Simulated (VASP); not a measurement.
# AgBr (Fm-3m) in VASP: phonons with r2SCAN

Aim: the phonons of AgBr with r2SCAN.

Everything below comes from runs of VASP 6.6.1. Logs are shortened: lines on timing, memory, paths and dates and some standing lists are left out, and cuts for length are marked.

## (1) The cell of the first run

It takes space group Fm-3m (No. 225, cubic). Conventional cell: a = 5.418 Å, b = 5.418 Å, c = 5.418 Å, α = 90.00°, β = 90.00°, γ = 90.00°. Within 3.6 Å of Ag (site symmetry m-3m) lie 6 Br at 2.71 Å. Br (site symmetry m-3m) has 6 Ag at 2.71 Å within 3.6 Å.

## (2) Phonons, r2SCAN

INCAR

```
SYSTEM = AgBr
PREC     = Accurate       ! precision mode
ENCUT    = 550            ! plane-wave cutoff, eV
EDIFF    = 1E-8           ! SCF threshold, eV
ISMEAR   = 0              ! smearing method
SIGMA    = 0.01           ! smearing width, eV
LREAL    = .False.        ! projectors in reciprocal space
LASPH    = .True.         ! aspherical terms in the spheres
NELM     = 120            ! most SCF steps
ALGO     = Normal         ! electronic algorithm
ISIF     = 2              ! what is computed and relaxed
LWAVE    = .False.        ! write WAVECAR
LCHARG   = .True.         ! write CHGCAR
METAGGA  = R2SCAN         ! meta-GGA
LMIXTAU  = .True.       
NBANDS   = 16             ! bands
IBRION   = 6              ! ionic algorithm
NFREE    = 2            
POTIM    = 0.015          ! step
NSW      = 1              ! ionic steps
GGA_COMPAT= .False.
```

KPOINTS

```
Automatic mesh
0
Gamma
  8 8 8
  0 0 0
```

POSCAR

```
AgBr
1.0
    2.7087576270      2.7087576270      0.0000000000
   -2.7087576270      2.7087576270      0.0000000000
    0.0000000000      2.7087576270      2.7087576270
Ag Br
1 1
Direct
    0.0000000000      0.0000000000      0.0000000000
    0.5000000000      0.5000000000      0.0000000000
```

Potentials or basis: VASP PAW PBE potentials, release 64 (Ag, Br).

Run with:

```
cat potpaw_PBE.64/Ag/POTCAR potpaw_PBE.64/Br/POTCAR > POTCAR
mpirun -np 1 vasp_std > vasp.out
```

OUTCAR:

```text
SYSTEM = AgBr
   PREC = Accurate
   ENCUT = 550
   EDIFF = 1E-8
   ISMEAR = 0
   LREAL = .False.
   LASPH = .True.
   NELM = 120
   ISIF = 2
   METAGGA = R2SCAN
   IBRION = 6
   NFREE = 2
   POTIM = 0.015
   NSW = 1

 ion  position               nearest neighbor table
   1  0.000  0.000  0.000-   2 2.71   2 2.71   2 2.71   2 2.71   2 2.71   2 2.71
   2  0.500  0.500  0.000-   1 2.71   1 2.71   1 2.71   1 2.71   1 2.71   1 2.71

  LATTYP: Found a face centered cubic cell.
 ALAT       =     5.4175152540

  Lattice vectors:

 A1 = (   0.0000000000,   2.7087576270,   2.7087576270)
 A2 = (   2.7087576270,   0.0000000000,   2.7087576270)
 A3 = (   2.7087576270,   2.7087576270,   0.0000000000)

Analysis of symmetry for initial positions (statically):
=====================================================================
 Subroutine PRICEL returns:
 Original cell was already a primitive cell.

 Routine SETGRP: Setting up the symmetry group for a
 face centered cubic supercell.

 Subroutine GETGRP returns: Found 48 space group operations
 (whereof 48 operations were pure point group operations)
 out of a pool of 48 trial point group operations.

The static configuration has the point symmetry O_h .

Analysis of symmetry for dynamics (positions and initial velocities):
=====================================================================
 Subroutine PRICEL returns:
 Original cell was already a primitive cell.

 Routine SETGRP: Setting up the symmetry group for a
 face centered cubic supercell.

 Subroutine GETGRP returns: Found 48 space group operations
 (whereof 48 operations were pure point group operations)
 out of a pool of 48 trial point group operations.

The dynamic configuration has the point symmetry O_h .

 Subroutine INISYM returns: Found 48 space group operations
 (whereof 48 operations are pure point group operations),
 and found     1 'primitive' translations

[... 151 lines left out ...]
  -------------------------------------------------------------------------------------
  Total        3.7073795      3.7073795      3.7073795     -0.0000000     -0.0000000      0.0000000
  in kB      149.4297897    149.4297897    149.4297897     -0.0000000     -0.0000000      0.0000000
  external PRESSURE =     149.4297897 kB  Pullay stress =       0.0000000 kB
[... 131 lines left out ...]
--------------------------------------- Ionic step        5  -------------------------------------------

 number of electron      17.9999999 magnetization

 Free energy of the ion-electron system (eV)
  ---------------------------------------------------
  ext. energy  EPLUGINS =         0.00000000
  ---------------------------------------------------
  free energy    TOTEN  =       -35.18315816 eV

  energy without entropy =      -35.18315816  energy(sigma->0) =      -35.18315816

 E-fermi :   5.7518     XC(G=0): -11.3443

 val. band max:        5.7083142218   @ k =   0.5000   0.0000   0.0000
 cond. band min:       7.0483658979   @ k =   0.0000   0.0000   0.0000
 fundamental gap:      1.3400516762
 Fermi energy:         5.7518497045

 k-point     1 :       0.0000    0.0000    0.0000
  band No.  band energies     occupation
      1     -11.2343      2.00000
      2       2.0070      2.00000
      3       2.0070      2.00000
      4       2.0090      2.00000
      5       2.0091      2.00000
      6       2.0149      2.00000
[... 433 lines left out ...]
      3       0.2046      2.00000
      4       0.2757      2.00000
      5       2.4114      2.00000
      6       2.4813      2.00000
[... 8 lines left out ...]
     15      19.7737      0.00000
     16      21.4264      0.00000

 [... further k-points ...]

------------------------ aborting loop because EDIFF is reached ----------------------------------------

  FORCE on cell =-STRESS in cart. coord.  units (eV):
  Direction    XX          YY          ZZ          XY          YZ          ZX
  --------------------------------------------------------------------------------------
  -------------------------------------------------------------------------------------
  Total        3.7236596      3.7169903      3.7169903     -0.0000000     -0.0000000     -0.0000000
  in kB      150.0859761    149.8171658    149.8171658     -0.0000000     -0.0000000     -0.0000000
  external PRESSURE =     149.9067692 kB  Pullay stress =       0.0000000 kB
[... 17 lines left out ...]
  FREE ENERGIE OF THE ION-ELECTRON SYSTEM (eV)
  ---------------------------------------------------
  free  energy   TOTEN  =       -35.1831581638 eV

  energy  without entropy=      -35.1831581638  energy(sigma->0) =      -35.18315816

 INTERNAL STRAIN TENSORS FROM DISPLACED ATOMS
 ============================================

 INTERNAL STRAIN TENSOR FOR ION    1 for displacements in x,y,z  (eV/Angst):
          X           Y           Z          XY          YZ          ZX
  --------------------------------------------------------------------------------
  x     0.00000     0.00000     0.00000     0.00000     0.00000     0.00000
  y     0.00000     0.00000     0.00000     0.00000     0.00000     0.00000
  z     0.00000     0.00000     0.00000     0.00000     0.00000     0.00000

 INTERNAL STRAIN TENSOR FOR ION    2 for displacements in x,y,z  (eV/Angst):
          X           Y           Z          XY          YZ          ZX
  --------------------------------------------------------------------------------
  x     0.00000     0.00000     0.00000     0.00000     0.00000     0.00000
  y     0.00000     0.00000     0.00000     0.00000     0.00000     0.00000
  z     0.00000     0.00000     0.00000     0.00000     0.00000     0.00000

 Eigenvectors and eigenvalues of the dynamical matrix
 ----------------------------------------------------

   1 f  =    4.440652 THz    27.901437 2PiTHz  148.124196 cm-1    18.365051 meV
             X         Y         Z           dx          dy          dz
      0.000000  0.000000  0.000000    -0.000000   -0.652437    0.000000
      0.000000  2.708758  0.000000     0.000000    0.757843    0.000000
[... 21 lines left out ...]
   6 f/i=    0.000611 THz     0.003840 2PiTHz    0.020388 cm-1     0.002528 meV
             X         Y         Z           dx          dy          dz
      0.000000  0.000000  0.000000     0.018731   -0.072587    0.754127
      0.000000  2.708758  0.000000     0.016126   -0.062491    0.649237

 ELASTIC MODULI CONTR FROM IONIC RELAXATION (kBar)
 Direction    XX          YY          ZZ          XY          YZ          ZX
 --------------------------------------------------------------------------------
 XX           0.0000      0.0000      0.0000      0.0000      0.0000      0.0000
 YY           0.0000      0.0000      0.0000      0.0000      0.0000      0.0000
 ZZ           0.0000      0.0000      0.0000      0.0000      0.0000      0.0000
 XY           0.0000      0.0000      0.0000      0.0000      0.0000      0.0000
 YZ           0.0000      0.0000      0.0000      0.0000      0.0000      0.0000
 ZX           0.0000      0.0000      0.0000      0.0000      0.0000      0.0000
 --------------------------------------------------------------------------------
```

stdout:

```text
POSCAR found type information on POSCAR AgBr
 POSCAR found :  2 types and       2 ions
 scaLAPACK will be used
 -----------------------------------------------------------------------------
|                                                                             |
|                                                                             |
|     You enforced a specific xc type in the INCAR file but a different       |
|     I HOPE YOU KNOW WHAT YOU ARE DOING!                                     |
|                                                                             |
 -----------------------------------------------------------------------------

 LDA part: xc-table for (None), standard interpolation
 POSCAR, INCAR and KPOINTS ok, starting setup
 FFT: planning ... GRIDC
 FFT: planning ... GRID_SOFT
 FFT: planning ... GRID
 WAVECAR not read
 entering main loop
 Found     2 degrees of freedom:
 Finite differences POTIM= 0.01500 DOF=   2
 bond charge predicted
 Finite differences progress:
 bond charge predicted
 Finite differences progress:
 bond charge predicted
 Finite differences progress:
 bond charge predicted
 Finite differences progress:
```

Wall time 11 min (1 thread of Intel Xeon Platinum 8375C at 2.90GHz (Ice Lake), shared host); peak memory 0.22 GiB.

What came out:

| Property | Result |
| --- | --- |
| Highest phonon frequency at Γ, LO-TO splitting left out | 148 cm⁻¹ |

Phonon frequencies in cm⁻¹ (negative: imaginary):
```
              q point        frequencies
(0.000, 0.000, 0.000)  0 0 0 148 148 148
```

Caveat: the cell stands under pressure or tension, which shifts response properties; the PAW data sets were made with another functional, which shifts forces and pressure a little.
